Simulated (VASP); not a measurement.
Wanted: the native input for a VASP 6.6.1 run.

```yaml
Task: single point
Functional: LDA
Potentials_or_basis: VASP PAW LDA potentials, release 64 (Sc_sv, Ag)
Cutoff: 500 eV
k_mesh: 4 × 4 × 4
Occupations: methfessel-paxton, width 0.05 eV
Spin: no spin polarisation
Dipole_correction: no
Further_INCAR_settings: ALGO = Normal; EDIFF = 1e-06; NBANDS = 30
```

The structure of ScAg3 lies in POSCAR:

```
ScAg3
1.0
    5.0681538982      0.0000000000      0.0000000000
    0.0000000000      5.0681538982      0.0000000000
    0.0000000000      0.0000000000      5.0681538982
Sc Ag
1 3
Direct
    0.0000000000      0.0000000000      0.0000000000
    0.5000000000      0.0000000000      0.0000000000
    0.0000000000      0.0000000000      0.5000000000
    0.0000000000      0.5000000000      0.0000000000
```

The input as run:

INCAR

```
SYSTEM = ScAg3
PREC = Accurate
ENCUT = 500
EDIFF = 1E-6
ISMEAR = 1
SIGMA = 0.05
LREAL = .FALSE.
LASPH = .TRUE.
NELM = 120
ALGO = Normal
ISIF = 2
LWAVE = .FALSE.
LCHARG = .TRUE.
GGA = CA
LELF = .TRUE.
LVHAR = .TRUE.
NBANDS = 30
GGA_COMPAT = .FALSE.
```

KPOINTS

```
regular mesh
0
G
  4 4 4
  0 0 0
```

Potentials or basis: VASP PAW LDA potentials, release 64 (Sc_sv, Ag).

Command:

```sh
$ cat potpaw_LDA.64/Sc_sv/POTCAR potpaw_LDA.64/Ag/POTCAR > POTCAR
$ mpirun -np 1 vasp_std > vasp.out
```

Results of the run:

The pressure is 0.8 GPa and the band gap on the k mesh is zero (bands 22 and 23 overlap by 0.44 eV).

Wall time 52 s on 1 thread of Intel(R) Xeon(R) Processor (Emerald Rapids) (shared host), peak memory 0.21 GiB.
